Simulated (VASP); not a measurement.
Input of a VASP 6.6.1 run:

File INCAR:

```
  PREC = Accurate
  ENCUT = 600
  EDIFF = 1E-7
  ISMEAR = 0
  SIGMA = 0.1
  LREAL = False
  LASPH = True
  NELM = 200
  ALGO = Normal
  ISIF = 3
  LWAVE = False
  LCHARG = False
  GGA = PE
  IBRION = 2
  NSW = 100
  EDIFFG = -0.01
  GGA_COMPAT = False
  NELMIN = 4
  LMAXMIX = 6
```

Contents of KPOINTS:

```
regular mesh
0
Gamma
  10 10 10
```

File POSCAR:

```
HoHgF4
1.0
    0.0000000000      3.4246912033      3.4246912033
    3.4246912033      0.0000000000      3.4246912033
    3.4246912033      3.4246912033      0.0000000000
Ho Hg F
1 1 4
Direct
    0.7500000000      0.7500000000      0.7500000000
    0.5000000000      0.5000000000      0.5000000000
    0.1241194381      0.1241194381      0.1241194381
    0.1241194381      0.1241194381      0.6276416856
    0.6276416856      0.1241194381      0.1241194381
    0.1241194381      0.6276416856      0.1241194381
```

Potentials or basis: VASP PAW PBE potentials, release 64 (Ho_3, Hg, F), 4f in core.

Launch:

```bash
$ cat potpaw_PBE.64/Ho_3/POTCAR potpaw_PBE.64/Hg/POTCAR potpaw_PBE.64/F/POTCAR > POTCAR
$ mpirun -np 1 vasp_std > vasp.out
```

Predict the relaxed volume.

13.30 Å³/atom.

What does it give for the band gap on the k mesh?

Zero (an odd number of electrons rules out a gap without spin polarisation).

The path:
```
step  energy change (eV)  largest force (eV/Å)  pressure (GPa)  volume (Å³)
   1              0.0000                0.0045           -0.55        80.33
   2             -0.0009                0.0035           -0.01        79.80
```

Caveat: spin-orbit coupling is left out, which moves the levels of the heavy elements; the 4f electrons are frozen in the core, so they carry no moment and show no levels; an odd number of electrons without spin polarisation forces a metal; a magnetic or distorted state may lie lower; the run has no spin polarisation. With open d or f shells a metallic result of PBE can be an artefact of self-interaction; +U or a hybrid may open a gap.

Cost: the PBE cell relaxation behind this (6 atoms in its input) took 2.8 min of wall time on one MPI rank of Intel Xeon Platinum 8488C (Sapphire Rapids). The host was shared, so the time is rough.
